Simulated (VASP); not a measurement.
# Ta16F (a cell with a defect) in VASP: single point with PBE

Aim: the single point of Ta16F (a cell with a defect) with PBE.

Program: VASP 6.6.1. These are calculated values, not measurements. Logs are shortened: lines on timing, memory, paths and dates and some standing lists are left out, and cuts for length are marked.

## (1) The cell of the first run

The cell holds a defect, 17 atoms: a = 6.620 Å, b = 6.620 Å, c = 6.620 Å, α = 90.00°, β = 90.00°, γ = 90.00°.

## (2) Single point, PBE

Contents of INCAR:

```
SYSTEM = Ta16F
ALGO = Normal
EDIFF = 1E-6
ENCUT = 520
GGA = PE
ISIF = 2
ISMEAR = 0
LASPH = .True.
LCHARG = .False.
LREAL = Auto
LWAVE = .False.
NBANDS = 106
NELM = 100
PREC = Accurate
SIGMA = 0.1
```

Contents of KPOINTS:

```
k-points
0
Gamma
  3 3 3
  0 0 0
```

Contents of POSCAR:

```
Ta16F
1.0
    6.6200000000      0.0000000000      0.0000000000
    0.0000000000      6.6200000000      0.0000000000
    0.0000000000      0.0000000000      6.6200000000
Ta F
16 1
Direct
    0.0152671680     -0.0004739396     -0.0090876389
    0.4982242390     -0.0004851701     -0.0092897687
    0.0132471102      0.4995317741     -0.0070930418
    0.0151678955     -0.0004829557      0.5075910898
    0.2569848047      0.2477864359      0.2492775472
    0.5002153103      0.4995247191     -0.0072417727
    0.4983392998     -0.0004810314      0.5077833523
    0.7564743547      0.2997172918      0.2491127182
    0.0131389234      0.4995244124      0.5056591821
    0.2570077917      0.7512935236      0.2492707624
    0.2568534626      0.2458121694      0.7493121625
    0.5003192091      0.4995238994      0.5057518827
    0.7564773092      0.6992831343      0.2491195385
    0.7567819784      0.2477869444      0.7493627076
    0.2568440648      0.7532297987      0.7493156454
    0.7567961483      0.7512919647      0.7493569704
    0.7594904303     -0.0004963709      0.2506960631
```

Potentials or basis: VASP PAW PBE potentials, release 64 (Ta_pv, F).

On the command line:

```bash
cat potpaw_PBE.64/Ta_pv/POTCAR potpaw_PBE.64/F/POTCAR > POTCAR
mpirun -np 1 vasp_std > vasp.out
```

OUTCAR:

```text
SYSTEM = Ta16F
   EDIFF = 1E-6
   ENCUT = 520
   GGA = PE
   ISIF = 2
   ISMEAR = 0
   LASPH = .True.
   LREAL = Auto
   NELM = 100
   PREC = Accurate

 ion  position               nearest neighbor table
   1  0.015  1.000  0.991-  17 2.41  15 2.79  11 2.79  16 2.86  14 2.86  10 2.86   5 2.86   8 3.13
                            13 3.13   2 3.20   4 3.20   3 3.31   3 3.31   4 3.42   2 3.42
   2  0.498  1.000  0.991-  17 2.44  15 2.79  11 2.79  10 2.86   5 2.86  16 2.86  14 2.86   8 3.13
                            13 3.13   7 3.20   1 3.20   6 3.31   6 3.31   1 3.42   7 3.42
   3  0.013  0.500  0.993-  13 2.74   8 2.74  15 2.83  11 2.83  14 2.87  16 2.87   5 2.87  10 2.87
                             6 3.22   9 3.23   1 3.31   1 3.31   9 3.39   6 3.40
   4  0.015  1.000  0.508-  17 2.40  15 2.79  11 2.79  16 2.86  10 2.86   5 2.86  14 2.86   8 3.13
                            13 3.13   7 3.20   1 3.20   9 3.31   9 3.31   1 3.42   7 3.42
   5  0.257  0.248  0.249-   2 2.86   7 2.86   1 2.86   4 2.86   6 2.87  12 2.87   3 2.87   9 2.87
                            10 3.29  11 3.31  11 3.31   8 3.32   8 3.33  10 3.33
   6  0.500  0.500  0.993-  13 2.74   8 2.74  15 2.83  11 2.83   5 2.87  10 2.87  14 2.87  16 2.87
                             3 3.22  12 3.22   2 3.31   2 3.31  12 3.40   3 3.40
   7  0.498  1.000  0.508-  17 2.43  11 2.79  15 2.79  10 2.86   5 2.86  16 2.86  14 2.86   8 3.13
                            13 3.13   2 3.20   4 3.20  12 3.31  12 3.31   4 3.42   2 3.42
   8  0.756  0.300  0.249-  17 1.99  13 2.65   6 2.74  12 2.74   3 2.74   9 2.74   2 3.13   7 3.13
                             1 3.13   4 3.13   5 3.32  14 3.33  14 3.33   5 3.33
   9  0.013  0.500  0.506-  13 2.74   8 2.74  15 2.83  11 2.83  14 2.87  16 2.87   5 2.87  10 2.87
                            12 3.23   3 3.23   4 3.31   4 3.31   3 3.39  12 3.39
  10  0.257  0.751  0.249-   2 2.86   7 2.86   1 2.86   4 2.86   6 2.87  12 2.87   3 2.87   9 2.87
                             5 3.29  15 3.31  15 3.31  13 3.32  13 3.33   5 3.33
  11  0.257  0.246  0.749-   2 2.79   7 2.79   1 2.79   4 2.79   6 2.83  12 2.83   3 2.83   9 2.83
                            15 3.26  14 3.31   5 3.31   5 3.31  14 3.31  15 3.36
  12  0.500  0.500  0.506-  13 2.74   8 2.74  11 2.83  15 2.83   5 2.87  10 2.87  14 2.87  16 2.87
                             6 3.22   9 3.23   7 3.31   7 3.31   9 3.39   6 3.40
  13  0.756  0.699  0.249-  17 1.99   8 2.65   6 2.74  12 2.74   3 2.74   9 2.74   2 3.13   7 3.13
                             1 3.13   4 3.13  10 3.32  16 3.33  16 3.33  10 3.33
  14  0.757  0.248  0.749-   2 2.86   7 2.86   1 2.86   4 2.86   6 2.87   3 2.87   9 2.87  12 2.87
                            16 3.29  11 3.31  11 3.31   8 3.33   8 3.33  16 3.33
  15  0.257  0.753  0.749-   2 2.79   7 2.79   1 2.79   4 2.79   6 2.83  12 2.83   3 2.83   9 2.83
                            11 3.26  16 3.31  10 3.31  10 3.31  16 3.31  11 3.36
  16  0.757  0.751  0.749-   2 2.86   7 2.86   1 2.86   4 2.86   6 2.87   3 2.87   9 2.87  12 2.87
                            14 3.29  15 3.31  15 3.31  13 3.33  13 3.33  14 3.33
  17  0.759  1.000  0.251-   8 1.99  13 1.99   4 2.40   1 2.41   7 2.43   2 2.44

  LATTYP: Found a simple cubic cell.
 ALAT       =     6.6200000000

  Lattice vectors:

 A1 = (   6.6200000000,   0.0000000000,   0.0000000000)
 A2 = (   0.0000000000,   6.6200000000,   0.0000000000)
 A3 = (   0.0000000000,   0.0000000000,   6.6200000000)

Analysis of symmetry for initial positions (statically):
[... 169 lines left out ...]
   GGA     = PE    functional components
   LHFCALC =     F    Hartree Fock is set to
   AEXX    =    0.0000 exact exchange contribution
   IVDW    =     0    specifies the selected vdW correction
   LEPSILON=     F    determine dielectric tensor
   LRPA    =     F    only Hartree local field effects (RPA)
 non-spin polarized calculation
 Gauss-broadening in eV      SIGMA  =   0.10
  energy-cutoff  :      520.00
  volume of cell :      290.12
 maximum number of plane-waves:      7820
 NGX is ok and might be reduce to    50

 number of electron     182.9999971 magnetization

 Free energy of the ion-electron system (eV)
  ---------------------------------------------------
  ext. energy  EPLUGINS =         0.00000000
  ---------------------------------------------------
  free energy    TOTEN  =      -191.50367580 eV

  energy without entropy =     -191.43021328  energy(sigma->0) =     -191.46694454

 E-fermi :   5.7764     XC(G=0): -12.6848

 val. band max:        5.7331740422   @ k =   0.3333   0.0000   0.3333
 cond. band min:       5.7868535101   @ k =   0.0000   0.3333   0.3333
 fundamental gap:      0.0536794679
 Fermi energy:         5.7764446101

 k-point     1 :       0.0000    0.0000    0.0000
  band No.  band energies     occupation
      1     -29.3352      2.00000
      2     -28.6450      2.00000
      3     -28.6449      2.00000
      4     -28.5338      2.00000
      5     -28.5338      2.00000
      6     -28.5269      2.00000
[... 1473 lines left out ...]
    102       8.4049      0.00000
    103       8.4277      0.00000
 [bands above 103 left out]

------------------------ aborting loop because EDIFF is reached ----------------------------------------

  FORCE on cell =-STRESS in cart. coord.  units (eV):
  Direction    XX          YY          ZZ          XY          YZ          ZX
  --------------------------------------------------------------------------------------
  -------------------------------------------------------------------------------------
  Total       13.8325346     29.8779397     13.8268449      0.0018886      0.0003791      0.0041292
  in kB       76.3903289    165.0012602     76.3589071      0.0104296      0.0020938      0.0228034
  external PRESSURE =     105.9168321 kB  Pullay stress =       0.0000000 kB

 VOLUME and BASIS-vectors are now :
 -----------------------------------------------------------------------------
  energy-cutoff  :      520.00
  volume of cell :      290.12
      direct lattice vectors                 reciprocal lattice vectors
     6.620000000  0.000000000  0.000000000     0.151057402  0.000000000  0.000000000
     0.000000000  6.620000000  0.000000000     0.000000000  0.151057402  0.000000000
     0.000000000  0.000000000  6.620000000     0.000000000  0.000000000  0.151057402

 POSITION                                       TOTAL-FORCE (eV/Angst)
 -----------------------------------------------------------------------------------
      0.10107      6.61686      6.55984        -0.000718     -0.000054     -0.001624
      3.29824      6.61679      6.55850         0.004609      0.001926     -0.000904
      0.08770      3.30690      6.57304         0.000554     -0.000405      0.002369
      0.10041      6.61680      3.36025         0.001699      0.000710      0.004883
      1.70124      1.64035      1.65022        -0.005065     -0.016334     -0.000135
      3.31143      3.30685      6.57206         0.005750      0.000136     -0.001374
[... 9 lines left out ...]
      5.00999      4.97355      4.96074        -0.001989      0.014015     -0.000446
      5.02783      6.61671      1.65961        -0.003312     -0.001417     -0.002607
 -----------------------------------------------------------------------------------
    total drift:                                0.004283      0.000737     -0.007875

  FREE ENERGIE OF THE ION-ELECTRON SYSTEM (eV)
  ---------------------------------------------------
  free  energy   TOTEN  =      -191.5036758028 eV

  energy  without entropy=     -191.4302132842  energy(sigma->0) =     -191.46694454
```

stdout:

```text
POSCAR found type information on POSCAR TaF
 POSCAR found :  2 types and      17 ions
 scaLAPACK will be used
 LDA part: xc-table for (Slater+PW92), standard interpolation
 POSCAR, INCAR and KPOINTS ok, starting setup
 FFT: planning ... GRIDC
 FFT: planning ... GRID_SOFT
 FFT: planning ... GRID
 WAVECAR not read
 entering main loop
```

It took 16 min on 1 thread of Intel Xeon (Emerald Rapids), shared host; peak memory 0.53 GiB.

What came out:

| Quantity | Value |
| --- | --- |
| Free energy | -191.5037 eV |
| Pressure | 10.6 GPa |
| Largest force | 0.059 eV/Å |
| Band gap on the k mesh | zero (an odd number of electrons rules out a gap without spin polarisation) |

Forces in eV/Å, atoms in the order of the input:
```
Ta  -0.001  0.000 -0.002
Ta   0.005  0.002 -0.001
Ta   0.001  0.000  0.002
Ta   0.002  0.001  0.005
Ta  -0.005 -0.016  0.000
Ta   0.006  0.000 -0.001
Ta   0.002  0.001  0.001
Ta   0.000  0.059  0.000
Ta   0.003 -0.001 -0.004
Ta  -0.006  0.013  0.000
Ta  -0.001  0.008 -0.001
Ta   0.005  0.000  0.004
Ta  -0.001 -0.054  0.000
Ta  -0.002 -0.018 -0.001
Ta  -0.001 -0.007 -0.001
Ta  -0.002  0.014  0.000
F   -0.003 -0.001 -0.003
```

Caveat: spin-orbit coupling is left out, which moves the levels of the heavy elements.

The gap in the log of VASP goes by the Fermi energy; the results here count the filled bands.